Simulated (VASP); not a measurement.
# Si2Bi2Se (P6mm) in VASP: relaxation of cell and atoms with PBE

Aim: the relaxation of cell and atoms of Si2Bi2Se with PBE.

Everything below comes from runs of VASP 6.6.1. Logs are shortened: lines on timing, memory, paths and dates and some standing lists are left out, and cuts for length are marked.

### 1 The cell of the first run

Symmetry: P6mm, No. 183, hexagonal system. The conventional cell has a = 5.717 Å, b = 5.717 Å, c = 4.528 Å, α = 90.00°, β = 90.00°, γ = 120.00°. Within 2.9 Å of Si (site symmetry 3m) lie 2 Bi at 2.18 to 2.35 Å. Bi (site symmetry 3m) has 2 Si at 2.18 to 2.35 Å within 2.9 Å. Within 4.6 Å of Se (site symmetry 6mm) lie 6 Bi at 3.41 Å and 12 Si at 3.63 to 4.47 Å and 2 Se at 4.53 Å.

The cell was generated, and may not be a known phase.

### 2 Relaxation of cell and atoms, PBE

Contents of INCAR:

```
SYSTEM = Si2Bi2Se
  ALGO = Normal
  EDIFF = 1E-7
  EDIFFG = -0.08
  ENCUT = 500
  GGA = PE
  GGA_COMPAT = .FALSE.
  IBRION = 2
  ISIF = 3
  ISMEAR = 0
  LASPH = .TRUE.
  LCHARG = .FALSE.
  LREAL = .FALSE.
  LWAVE = .FALSE.
  NELM = 120
  NELMIN = 4
  NSW = 36
  PREC = Accurate
  SIGMA = 0.15
```

Contents of KPOINTS:

```
k-points
0
G
  3 3 3
  0 0 0
```

Contents of POSCAR:

```
Si2Bi2Se
1.0
    5.7166288700      0.0000000000      0.0000000000
   -2.8583144300      4.9507458200      0.0000000000
    0.0000000000      0.0000000000      4.5282750400
Si Bi Se
2 2 1
Direct
    0.3333333300      0.6666666700      0.8319049600
    0.6666666700      0.3333333300      0.8319049600
    0.3333333300      0.6666666700      0.3507491600
    0.6666666700      0.3333333300      0.3507491600
    0.0000000000      0.0000000000      0.1646226000
```

Potentials or basis: VASP PAW PBE potentials, release 64 (Si, Bi_d, Se).

Command:

```
cat potpaw_PBE.64/Si/POTCAR potpaw_PBE.64/Bi_d/POTCAR potpaw_PBE.64/Se/POTCAR > POTCAR
mpirun -np 1 vasp_std > vasp.out
```

OUTCAR:

```text
SYSTEM = Si2Bi2Se
   EDIFF = 1E-7
   EDIFFG = -0.08
   ENCUT = 500
   GGA = PE
   IBRION = 2
   ISIF = 3
   ISMEAR = 0
   LASPH = .TRUE.
   LREAL = .FALSE.
   NELM = 120
   NELMIN = 4
   NSW = 36
   PREC = Accurate

 ion  position               nearest neighbor table
   1  0.333  0.667  0.832-   3 2.18   3 2.35
   2  0.667  0.333  0.832-   4 2.18   4 2.35
   3  0.333  0.667  0.351-   1 2.18   1 2.35   4 3.30   4 3.30   4 3.30
   4  0.667  0.333  0.351-   2 2.18   2 2.35   3 3.30   3 3.30   3 3.30
   5  0.000  0.000  0.165-

  LATTYP: Found a hexagonal cell.
 ALAT       =     5.7166288700
 C/A-ratio  =     0.7921233201

  Lattice vectors:

 A1 = (   5.7166288700,   0.0000000000,   0.0000000000)
 A2 = (  -2.8583144300,   4.9507458200,   0.0000000000)
 A3 = (   0.0000000000,   0.0000000000,   4.5282750400)

Analysis of symmetry for initial positions (statically):
=====================================================================
 Subroutine PRICEL returns:
 Original cell was already a primitive cell.

 Routine SETGRP: Setting up the symmetry group for a
 hexagonal supercell.

 Subroutine GETGRP returns: Found 12 space group operations
 (whereof 12 operations were pure point group operations)
 out of a pool of 24 trial point group operations.

The static configuration has the point symmetry C_6v.

Analysis of symmetry for dynamics (positions and initial velocities):
=====================================================================
 Subroutine PRICEL returns:
 Original cell was already a primitive cell.

 Routine SETGRP: Setting up the symmetry group for a
 hexagonal supercell.

 Subroutine GETGRP returns: Found 12 space group operations
 (whereof 12 operations were pure point group operations)
 out of a pool of 24 trial point group operations.

The dynamic configuration has the point symmetry C_6v.

 Subroutine INISYM returns: Found 12 space group operations
 (whereof 12 operations are pure point group operations),
 and found     1 'primitive' translations

----------------------------------------------------------------------------------------

                                     Primitive cell

  volume of cell :     128.1573

  direct lattice vectors                    reciprocal lattice vectors
     5.716628870  0.000000000  0.000000000     0.174928270  0.100994884  0.000000000
    -2.858314430  4.950745820  0.000000000     0.000000000  0.201989768  0.000000000
     0.000000000  0.000000000  4.528275040     0.000000000  0.000000000  0.220834643

  length of vectors
     5.716628870  5.716628863  4.528275040     0.201989768  0.201989768  0.220834643

  position of ions in fractional coordinates (direct lattice)
     0.333333330  0.666666670  0.831904960
     0.666666670  0.333333330  0.831904960
     0.333333330  0.666666670  0.350749160
     0.666666670  0.333333330  0.350749160
     0.000000000  0.000000000  0.164622600

  ion indices of the primitive-cell ions
   primitive index   ion index
                 1           1
                 2           2
                 3           3
                 4           4
                 5           5

----------------------------------------------------------------------------------------

 KPOINTS: k-points

Automatic generation of k-mesh.
 Grid dimensions read from file:
 generate k-points for:    3    3    3

 Generating k-lattice:

  Cartesian coordinates                     Fractional coordinates (reciprocal lattice)
     0.058309423  0.033664961  0.000000000     0.333333333  0.000000000  0.000000000
     0.000000000  0.067329923  0.000000000     0.000000000  0.333333333  0.000000000
     0.000000000  0.000000000  0.073611548     0.000000000  0.000000000  0.333333333

  Length of vectors
     0.067329923  0.067329923  0.073611548

  Shift w.r.t. Gamma in fractional coordinates (k-lattice)
     0.000000000  0.000000000  0.000000000

 Subroutine IBZKPT returns following result:
 ===========================================

 Found      6 irreducible k-points:

 Following reciprocal coordinates:
            Coordinates               Weight
  0.000000  0.000000  0.000000      1.000000
  0.333333  0.000000  0.000000      6.000000
  0.333333  0.333333  0.000000      2.000000
  0.000000  0.000000  0.333333      2.000000
  0.333333  0.000000  0.333333     12.000000
  0.333333  0.333333  0.333333      4.000000
   k-points           NKPTS =      6   k-points in BZ     NKDIM =      6   number of bands    NBANDS=     26
   number of dos      NEDOS =    301   number of ions     NIONS =      5
   total plane-waves  NPLWV =  63504
   dimension x,y,z NGX =    42 NGY =   42 NGZ =   36
   dimension x,y,z NGXF=    84 NGYF=   84 NGZF=   72
   ions per type =               2   2   1
   NGX,Y,Z   is equivalent  to a cutoff of  12.21, 12.21, 13.22 a.u.
   NGXF,Y,Z  is equivalent  to a cutoff of  24.43, 24.43, 26.43 a.u.
 SYSTEM =  Si2Bi2Se
   PREC   = accura    normal or accurate (medium, high low for compatibility)
   ISTART =      0    job   : 0-new  1-cont  2-samecut
   ICHARG =      2    charge: 1-file 2-atom 10-const
   ISPIN  =      1    spin polarized calculation?
   LNONCOLLINEAR =      F non collinear calculations
   LSORBIT =      F    spin-orbit coupling
   LASPH  =      T    aspherical Exc in radial PAW
   ENCUT  =  500.0 eV  36.75 Ry    6.06 a.u.  10.42 10.42  8.26*2*pi/ulx,y,z
   NELM   =    120;   NELMIN=  4; NELMDL= -5     # of ELM steps
   EDIFF  = 0.1E-06   stopping-criterion for ELM
   LREAL  =      F    real-space projection
   EDIFFG = -.8E-01   stopping-criterion for IOM
   NSW    =     36    number of steps for IOM
   IBRION =      2    ionic relax: 0-MD 1-quasi-New 2-CG
   NFREE  =      1    steps in history (QN), initial steepest desc. (CG)
   ISIF   =      3    stress and relaxation
   ISYM   =      2    0-nonsym 1-usesym 2-fastsym
   POTIM  = 0.5000    time-step for ionic-motion
   TEBEG  =    0.0;   TEEND  =   0.0 temperature during run
   PSTRESS=    0.0 pullay stress
   NELECT =      44.0000    total number of electrons
   NUPDOWN=      -1.0000    fix difference up-down
   EMIN   =  10.00;   EMAX   =-10.00  energy-range for DOS
   EFERMI =   0.00;   METHOD = LEGACY
   ISMEAR =     0;   SIGMA  =   0.15  broadening in eV -4-tet -1-fermi 0-gaus
   EFERMI_NEDOS =   21; number of points for ismear=-14 and -15
   IALGO  =     38    algorithm
   IMIX   =      4    mixing-type and parameters
     AMIX     =   0.40;   BMIX     =  1.00
     AMIX_MAG =   1.60;   BMIX_MAG =  1.00
  volume/ion in A,a.u.               =      25.63       172.97
  Fermi-wavevector in a.u.,A,eV,Ry     =   1.146334  2.166258 17.879172  1.314082
  Thomas-Fermi vector in A             =   2.283019
   LORBIT       =      0    0 simple, 1 ext, 2 COOP (PROOUT), +10 PAW based schemes
   GGA     = PE    functional components
   LHFCALC =     F    Hartree Fock is set to
   AEXX    =    0.0000 exact exchange contribution
   IVDW    =     0    specifies the selected vdW correction
   LEPSILON=     F    determine dielectric tensor
   LRPA    =     F    only Hartree local field effects (RPA)
 conjugate gradient relaxation of ions
 non-spin polarized calculation
 Gauss-broadening in eV      SIGMA  =   0.15
  energy-cutoff  :      500.00
  volume of cell :      128.16
 maximum number of plane-waves:      3269
 NGX is ok and might be reduce to    42

--------------------------------------- Ionic step        1  -------------------------------------------

 number of electron      44.0000005 magnetization

 Free energy of the ion-electron system (eV)
  ---------------------------------------------------
  ext. energy  EPLUGINS =         0.00000000
  ---------------------------------------------------
  free energy    TOTEN  =       -13.33656245 eV

  energy without entropy =      -13.28434764  energy(sigma->0) =      -13.31045505

------------------------ aborting loop because EDIFF is reached ----------------------------------------

  FORCE on cell =-STRESS in cart. coord.  units (eV):
  Direction    XX          YY          ZZ          XY          YZ          ZX
  --------------------------------------------------------------------------------------
  -------------------------------------------------------------------------------------
  Total        0.0790255      0.0790255     42.2852711      0.0000000      0.0000000      0.0000000
  in kB        0.9879491      0.9879491    528.6354416      0.0000000      0.0000000      0.0000000
  external PRESSURE =     176.8704466 kB  Pullay stress =       0.0000000 kB
[... 98 lines left out ...]
  FREE ENERGIE OF THE ION-ELECTRON SYSTEM (eV)
  ---------------------------------------------------
  free  energy   TOTEN  =       -17.9631609080 eV

  energy  without entropy=      -17.9222745727  energy(sigma->0) =      -17.94271774

 E-fermi :   4.7461     XC(G=0):  -9.0407

 val. band max:        4.7460222510   @ k =   0.3333   0.3333   0.3333
 cond. band min:       5.0105410944   @ k =   0.3333   0.3333   0.0000
 fundamental gap:      0.2645188434
 Fermi energy:         4.7460576312

 k-point     1 :       0.0000    0.0000    0.0000
  band No.  band energies     occupation
      1     -18.2026      2.00000
      2     -18.2026      2.00000
      3     -18.1430      2.00000
      4     -18.0749      2.00000
      5     -18.0749      2.00000
      6     -18.0245      2.00000
[... 163 lines left out ...]
     25       7.0849      0.00000
     26       7.0849      0.00000

[... ionic steps 4 to 12 ...]

--------------------------------------- Ionic step       13  -------------------------------------------

 number of electron      43.9999992 magnetization

------------------------ aborting loop because EDIFF is reached ----------------------------------------

  FORCE on cell =-STRESS in cart. coord.  units (eV):
  Direction    XX          YY          ZZ          XY          YZ          ZX
  --------------------------------------------------------------------------------------
  -------------------------------------------------------------------------------------
  Total        0.0759691      0.0759691     -0.1762025      0.0000000     -0.0000000      0.0000000
  in kB        0.8787352      0.8787352     -2.0381346      0.0000000     -0.0000000      0.0000000
  external PRESSURE =      -0.0935547 kB  Pullay stress =       0.0000000 kB
[... 63 lines left out ...]
  energy  without entropy=      -19.2837569836  energy(sigma->0) =      -19.29369291

--------------------------------------- Ionic step       15  -------------------------------------------

 number of electron      43.9999975 magnetization

 Free energy of the ion-electron system (eV)
  ---------------------------------------------------
  ext. energy  EPLUGINS =         0.00000000
  ---------------------------------------------------
  free energy    TOTEN  =       -19.30422016 eV

  energy without entropy =      -19.28342143  energy(sigma->0) =      -19.29382079

 E-fermi :   5.5347     XC(G=0):  -9.3334

 val. band max:        5.1292378339   @ k =   0.3333   0.0000   0.3333
 cond. band min:       5.5680567346   @ k =   0.3333   0.3333   0.3333
 fundamental gap:      0.4388189007
 Fermi energy:         5.5347164546

 k-point     1 :       0.0000    0.0000    0.0000
  band No.  band energies     occupation
      1     -17.7608      2.00000
      2     -17.7608      2.00000
      3     -17.6925      2.00000
      4     -17.6148      2.00000
      5     -17.6148      2.00000
      6     -17.5588      2.00000
[... 195 lines left out ...]
  FREE ENERGIE OF THE ION-ELECTRON SYSTEM (eV)
  ---------------------------------------------------
  free  energy   TOTEN  =       -19.3042201608 eV

  energy  without entropy=      -19.2834214292  energy(sigma->0) =      -19.29382079

 reached required accuracy - stopping structural energy minimisation
```

It took 7.7 min on 1 thread of Intel Xeon (Emerald Rapids), shared host; peak memory 0.25 GiB.

Results:

| Quantity | Value |
| --- | --- |
| Free energy | -19.3042 eV |
| Relaxed volume | 27.96 Å³/atom |
| Relaxed cell | a = 5.139 Å, b = 5.139 Å, c = 6.113 Å, α = 90.00°, β = 90.00°, γ = 120.00° |
| Space group after relaxing (to 0.1 Å) | P6mm (No. 183) |
| Energy gained by relaxing | 1193.5 meV/atom |
| Ionic steps | 15 |
| Pressure after relaxing | -0.2 GPa |
| Largest force after relaxing | 0.043 eV/Å |
| Band gap on the k mesh | zero (bands 22 and 23 overlap by 1.67 eV) |

Forces on the atoms (eV/Å):
```
Si   0.000  0.000  0.009
Si   0.000  0.000  0.009
Bi   0.000  0.000  0.013
Bi   0.000  0.000  0.013
Se   0.000  0.000 -0.043
```

Stress tensor (GPa, compression positive):
```
-0.20  0.00  0.00
 0.00 -0.20  0.00
 0.00  0.00 -0.29
```

The path:
```tsv
step	energy change (eV)	largest force (eV/Å)	pressure (GPa)	volume (Å³)
1	0.0000	3.5221	17.69	128.16
2	-4.6500	0.2920	-6.45	180.72
3	-4.6266	0.5990	-3.58	161.83
4	-4.7360	0.2370	-5.62	173.13
5	-5.7260	0.7170	-2.04	150.27
6	-5.7342	0.7734	-1.47	148.61
7	-5.8093	0.7618	0.19	142.73
8	-5.8108	0.7595	0.50	141.79
9	-5.8703	0.6002	0.39	140.57
10	-5.9446	0.1630	0.33	136.95
11	-5.9530	0.2225	-0.22	138.64
12	-5.9540	0.1980	-0.09	138.21
13	-5.9632	0.1103	-0.01	138.51
14	-5.9671	0.0808	0.12	138.87
15	-5.9677	0.0435	-0.23	139.79
```

Final structure:
```
Si Bi Se
1.0
     5.13853    0.00000    0.00000
    -2.56926    4.45009    0.00000
     0.00000    0.00000    6.11302
Si Bi Se
2 2 1
Direct
  0.33333 0.66667 0.87942
  0.66667 0.33333 0.87942
  0.33333 0.66667 0.33309
  0.66667 0.33333 0.33309
  0.00000 0.00000 0.10492
```

Caveat: the k points lie up to 0.47 Å⁻¹ apart in the final cell, too coarse for converged energies and pressures of a metal; a cell axis changed by over 15 % at a fixed basis, so the end point is rough; spin-orbit coupling is left out, which moves the levels of the heavy elements; the relaxation stopped at a loose force limit of 0.08 eV/Å, so its end isn't a converged minimum.

The gap in the log of VASP goes by the Fermi energy; the results here count the filled bands.